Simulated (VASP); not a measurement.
# MgSi3N (P6/mmm) in VASP: relaxation of cell and atoms with PBE

Aim: the relaxation of cell and atoms of MgSi3N with PBE.

Everything below comes from runs of VASP 6.6.1. Logs are shortened: lines on timing, memory, paths and dates and some standing lists are left out, and cuts for length are marked.

## (1) The cell of the first run

The structure is hexagonal, space group P6/mmm (No. 191). Conventional cell: a = 5.013 Å, b = 5.013 Å, c = 3.985 Å, α = 90.00°, β = 90.00°, γ = 120.00°. Within 2.6 Å of Mg (site symmetry 6/mmm) lie 2 N at 1.99 Å. Si (site symmetry mmm) has 4 Si at 2.51 Å and 2 N at 2.51 Å and 4 Mg at 3.20 Å within 3.3 Å. Within 2.6 Å of N (site symmetry 6/mmm) lie 2 Mg at 1.99 Å and 6 Si at 2.51 Å.

The cell was generated, and may not be a known phase.

## (2) Relaxation of cell and atoms, PBE

The input, INCAR:

```
ALGO = Normal
EDIFF = 1E-7
EDIFFG = -0.01
ENCUT = 600
GGA = PE
IBRION = 2
ISIF = 3
ISMEAR = 0
LASPH = True
LCHARG = False
LREAL = False
LWAVE = False
NELM = 100
NSW = 100
PREC = Accurate
SIGMA = 0.1
```

The input, KPOINTS:

```
k-points
0
Gamma
  12 12 10
```

The input, POSCAR:

```
MgSi3N
1.0
    5.0127787553      0.0000000000      0.0000000000
   -2.5063893776      4.3411937456      0.0000000000
    0.0000000000      0.0000000000      3.9848703625
Mg Si N
1 3 1
Direct
    0.0000000000      0.0000000000      0.0000000000
    0.5000000000      0.0000000000      0.5000000000
    0.0000000000      0.5000000000      0.5000000000
    0.5000000000      0.5000000000      0.5000000000
    0.0000000000      0.0000000000      0.5000000000
```

Potentials or basis: VASP PAW PBE potentials, release 64 (Mg, Si, N).

Run with:

```console
$ cat potpaw_PBE.64/Mg/POTCAR potpaw_PBE.64/Si/POTCAR potpaw_PBE.64/N/POTCAR > POTCAR
$ mpirun -np 1 vasp_std > vasp.out
```

OUTCAR:

```text
EDIFF = 1E-7
   EDIFFG = -0.01
   ENCUT = 600
   GGA = PE
   IBRION = 2
   ISIF = 3
   ISMEAR = 0
   LASPH = True
   LREAL = False
   NELM = 100
   NSW = 100
   PREC = Accurate

 ion  position               nearest neighbor table
   1  0.000  0.000  0.000-   5 1.99   5 1.99   3 3.20   3 3.20   3 3.20   3 3.20   4 3.20   4 3.20
                             4 3.20   4 3.20   2 3.20   2 3.20   2 3.20   2 3.20
   2  0.500  0.000  0.500-   4 2.51   4 2.51   3 2.51   3 2.51   1 3.20   1 3.20   1 3.20   1 3.20

   3  0.000  0.500  0.500-   2 2.51   2 2.51   4 2.51   4 2.51   1 3.20   1 3.20   1 3.20   1 3.20

   4  0.500  0.500  0.500-   2 2.51   2 2.51   3 2.51   3 2.51   1 3.20   1 3.20   1 3.20   1 3.20

   5  0.000  0.000  0.500-   1 1.99   1 1.99

  LATTYP: Found a hexagonal cell.
 ALAT       =     5.0127787553
 C/A-ratio  =     0.7949423976

  Lattice vectors:

 A1 = (   5.0127787553,   0.0000000000,   0.0000000000)
 A2 = (  -2.5063893776,   4.3411937456,   0.0000000000)
 A3 = (   0.0000000000,   0.0000000000,   3.9848703625)

Analysis of symmetry for initial positions (statically):
=====================================================================
 Subroutine PRICEL returns:
 Original cell was already a primitive cell.

 Routine SETGRP: Setting up the symmetry group for a
 hexagonal supercell.

 Subroutine GETGRP returns: Found 24 space group operations
 (whereof 24 operations were pure point group operations)
 out of a pool of 24 trial point group operations.

The static configuration has the point symmetry D_6h.

Analysis of symmetry for dynamics (positions and initial velocities):
=====================================================================
 Subroutine PRICEL returns:
 Original cell was already a primitive cell.

 Routine SETGRP: Setting up the symmetry group for a
 hexagonal supercell.

 Subroutine GETGRP returns: Found 24 space group operations
 (whereof 24 operations were pure point group operations)
 out of a pool of 24 trial point group operations.

The dynamic configuration has the point symmetry D_6h.

 Subroutine INISYM returns: Found 24 space group operations
 (whereof 24 operations are pure point group operations),
 and found     1 'primitive' translations

----------------------------------------------------------------------------------------

                                     Primitive cell

  volume of cell :      86.7165

  direct lattice vectors                    reciprocal lattice vectors
[... 110 lines left out ...]
   IALGO  =     38    algorithm
   IMIX   =      4    mixing-type and parameters
     AMIX     =   0.40;   BMIX     =  1.00
     AMIX_MAG =   1.60;   BMIX_MAG =  1.00
  volume/ion in A,a.u.               =      17.34       117.04
  Fermi-wavevector in a.u.,A,eV,Ry     =   0.986943  1.865052 13.252843  0.974056
  Thomas-Fermi vector in A             =   2.118361
   LORBIT       =      0    0 simple, 1 ext, 2 COOP (PROOUT), +10 PAW based schemes
   GGA     = PE    functional components
   LHFCALC =     F    Hartree Fock is set to
   AEXX    =    0.0000 exact exchange contribution
   IVDW    =     0    specifies the selected vdW correction
   LEPSILON=     F    determine dielectric tensor
   LRPA    =     F    only Hartree local field effects (RPA)
 conjugate gradient relaxation of ions
 non-spin polarized calculation
 Gauss-broadening in eV      SIGMA  =   0.10
  energy-cutoff  :      600.00
  volume of cell :       86.72
 maximum number of plane-waves:      2928
   NGX = 21   NGY = 21   NGZ = 15

--------------------------------------- Ionic step        1  -------------------------------------------

 number of electron      19.0000001 magnetization

 Free energy of the ion-electron system (eV)
  ---------------------------------------------------
  ext. energy  EPLUGINS =         0.00000000
  ---------------------------------------------------
  free energy    TOTEN  =       -22.58759690 eV

  energy without entropy =      -22.57808827  energy(sigma->0) =      -22.58284258

------------------------ aborting loop because EDIFF is reached ----------------------------------------

  FORCE on cell =-STRESS in cart. coord.  units (eV):
  Direction    XX          YY          ZZ          XY          YZ          ZX
  --------------------------------------------------------------------------------------
  -------------------------------------------------------------------------------------
  Total       -0.5255133     -0.5255133     -0.0238481     -0.0000000      0.0000000      0.0000000
  in kB       -9.7094003     -9.7094003     -0.4406187     -0.0000000      0.0000000      0.0000000
  external PRESSURE =      -6.6198065 kB  Pullay stress =       0.0000000 kB
[... 104 lines left out ...]
--------------------------------------- Ionic step        4  -------------------------------------------

 number of electron      19.0000001 magnetization

 Free energy of the ion-electron system (eV)
  ---------------------------------------------------
  ext. energy  EPLUGINS =         0.00000000
  ---------------------------------------------------
  free energy    TOTEN  =       -22.59002972 eV

  energy without entropy =      -22.58046238  energy(sigma->0) =      -22.58524605

 E-fermi :   5.6486     XC(G=0):  -9.6664

 val. band max:        5.6442873286   @ k =   0.2500   0.1667   0.0000
 cond. band min:       5.6486148505   @ k =   0.1667   0.1667   0.1000
 fundamental gap:      0.0043275219
 Fermi energy:         5.6486014432

 k-point     1 :       0.0000    0.0000    0.0000
  band No.  band energies     occupation
      1      -9.5852      2.00000
      2      -4.3501      2.00000
      3      -0.3140      2.00000
      4      -0.3140      2.00000
      5       0.0668      2.00000
      6       1.0298      2.00000
      7       1.0298      2.00000
      8       1.4369      2.00000
      9       5.3294      1.99999
     10       6.0800      0.00000
     11       8.4118      0.00000
     12       8.4118      0.00000
     13       9.2659      0.00000
[... 354 lines left out ...]
  band No.  band energies     occupation
      1      -9.2936      2.00000
      2      -4.9014      2.00000
      3      -2.4404      2.00000
      4      -1.3085      2.00000
      5       1.4177      2.00000
      6       1.6802      2.00000
      7       3.4464      2.00000
      8       4.4954      2.00000
      9       4.9201      2.00000
     10       5.7522      0.14293
     11       6.7200      0.00000
     12       7.3456      0.00000
     13       8.0030      0.00000

 [... further k-points ...]
[... 5 lines left out ...]
  --------------------------------------------------------------------------------------
  -------------------------------------------------------------------------------------
  Total        0.0007183      0.0007183      0.0060503      0.0000000     -0.0000000      0.0000000
  in kB        0.0133898      0.0133898      0.1127870      0.0000000     -0.0000000      0.0000000
  external PRESSURE =       0.0465222 kB  Pullay stress =       0.0000000 kB
[... 20 lines left out ...]
  FREE ENERGIE OF THE ION-ELECTRON SYSTEM (eV)
  ---------------------------------------------------
  free  energy   TOTEN  =       -22.5900297203 eV

  energy  without entropy=      -22.5804623812  energy(sigma->0) =      -22.58524605

 reached required accuracy - stopping structural energy minimisation
```

OSZICAR:

```text
N       E                     dE             d eps       ncg     rms          rms(c)
DAV:   1     0.653625566690E+02    0.65363E+02   -0.82624E+03  2964   0.132E+03
DAV:   2    -0.168207216650E+02   -0.82183E+02   -0.78673E+02  3804   0.202E+02
DAV:   3    -0.247995077348E+02   -0.79788E+01   -0.77515E+01  4124   0.626E+01
[... 34 lines left out ...]
DAV:   3    -0.225900313226E+02    0.65076E-05   -0.16322E-05  3813   0.289E-02    0.518E-03
DAV:   4    -0.225900302212E+02    0.11013E-05   -0.52675E-06  3599   0.143E-02    0.182E-03
DAV:   5    -0.225900299739E+02    0.24737E-06   -0.47715E-07  3382   0.502E-03    0.118E-03
DAV:   6    -0.225900297386E+02    0.23532E-06   -0.89156E-08  1742   0.269E-03    0.265E-04
DAV:   7    -0.225900297203E+02    0.18242E-07   -0.18577E-08  1662   0.166E-03
   4 F= -.22590030E+02 E0= -.22585246E+02  d E =-.138421E-04
```

It took 5 min on 1 thread of Intel Xeon 8481C, shared host; peak memory 0.36 GiB.

What came out:

| Item | Value |
| --- | --- |
| Free energy | -22.5900 eV |
| Relaxed volume | 17.19 Å³/atom |
| Relaxed cell | a = 4.990 Å, b = 4.990 Å, c = 3.986 Å, α = 90.00°, β = 90.00°, γ = 120.00° |
| Space group after relaxing (to 0.1 Å) | P6/mmm (No. 191) |
| Energy gained by relaxing | 0.5 meV/atom |
| Ionic steps | 4 |
| Pressure after relaxing | 0.0 GPa |
| Band gap on the k mesh | zero (an odd number of electrons rules out a gap without spin polarisation) |

The path:
| step | energy change (eV) | largest force (eV/Å) | pressure (GPa) | volume (Å³) |
| --- | --- | --- | --- | --- |
| 1 | 0.0000 | 0.0000 | -0.66 | 86.72 |
| 2 | -0.0024 | 0.0000 | 0.11 | 85.82 |
| 3 | -0.0024 | 0.0000 | 0.03 | 85.91 |
| 4 | -0.0024 | 0.0000 | 0.00 | 85.95 |

Final structure:
```xyz
5
Lattice="4.9898 0.0000 0.0000 -2.4949 4.3213 0.0000 0.0000 0.0000 3.9860" Properties=species:S:1:pos:R:3 pbc="T T T"
Mg    4.9898    0.0000    0.0000
Si    2.4949    0.0000    1.9930
Si   -1.2474    2.1606    1.9930
Si    1.2474    2.1606    1.9930
N     0.0000    0.0000    1.9930
```

Caveat: an odd number of electrons without spin polarisation forces a metal; a magnetic or distorted state may lie lower.
